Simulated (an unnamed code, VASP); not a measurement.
**AgBr in VASP and in the unnamed code**

The input INCAR:

```
PREC = Accurate
ENCUT = 500
EDIFF = 1E-6
ISMEAR = -1
SIGMA = 0.03
LREAL = False
LASPH = True
NELM = 120
ALGO = Normal
ISIF = 2
LWAVE = False
LCHARG = True
GGA = PE
LELF = True
LVHAR = True
NBANDS = 16
GGA_COMPAT = False
```

KPOINTS

```
regular mesh
0
Gamma
  7 7 7
```

The input POSCAR:

```
AgBr
1.0
    0.0000000000      2.8956382764      2.8956382764
    2.8956382764      0.0000000000      2.8956382764
    2.8956382764      2.8956382764      0.0000000000
Ag Br
1 1
Direct
    0.5000000000      0.5000000000      0.5000000000
    0.0000000000      0.0000000000      0.0000000000
```

Input for the unnamed code:

```yaml
crystal:
  lattice:
    - [0.0, 2.8956382764, 2.8956382764]
    - [2.8956382764, 0.0, 2.8956382764]
    - [2.8956382764, 2.8956382764, 0.0]
  atoms:
    - { symbol: Ag, position: [0.5, 0.5, 0.5] }
    - { symbol: Br, position: [0.0, 0.0, 0.0] }
kpoints:
  mp_grid: { grid: [7, 7, 7] }
  band_path:
    path:
      - [0.0, 0.0, 0.0]
      - [0.5, 0.0, 0.5]
      - [0.625, 0.25, 0.625]
      - [0.375, 0.375, 0.75]
      - [0.0, 0.0, 0.0]
      - [0.5, 0.5, 0.5]
      - [0.5, 0.25, 0.75]
      - [0.5, 0.0, 0.5]
    npoints: 5
scf:
  occupations: { method: fermi_dirac, width: 0.03 }
hamiltonian:
  xc: pbe
  pseudopotentials: { kind: all_electron, lapw: { basis_error: 0.0005 } }
output:
  forces: true
  stress: true
  eigenvalues: true
```

Change from the starting cell: volume scaled by 1.01.

Alike in both runs: task single point; functional PBE; k mesh 7 × 7 × 7; occupations fermi-dirac, width 0.03 eV; no spin polarisation.

|  | VASP | unnamed code |
| --- | --- | --- |
| version | VASP 6.6.1 | unnamed code |
| potentials or method | VASP PAW PBE potentials, release 64 (Ag, Br), cutoff 500 eV | all-electron LAPW, scalar-relativistic |

The unnamed code gave:

- pressure (GPa): 1.1

Problem. Estimate VASP's values.

Solution. Pressure (GPa): 1.0.

The unnamed code ran all-electron here, and VASP with PAW potentials.

Time and hardware:

|  | VASP | unnamed code |
| --- | --- | --- |
| wall time | not given | 5 s |
| run on | 1 core | 1 thread |
| processor | Intel Xeon 6975P-C | Intel Xeon 6975P-C (Granite Rapids) |
| launch command | `mpirun -np 1 vasp_std > vasp.out` | `dft run input.yaml --threads 1 --pin off --max-ram 3072MiB --backend cpu --events-out ev --progress --plain --runs-dir out` |

Each run was timed once on a shared host, so it is rough. A run may also have computed things that aren't shown. The unnamed code was a development build. These times show the scale of the cost.
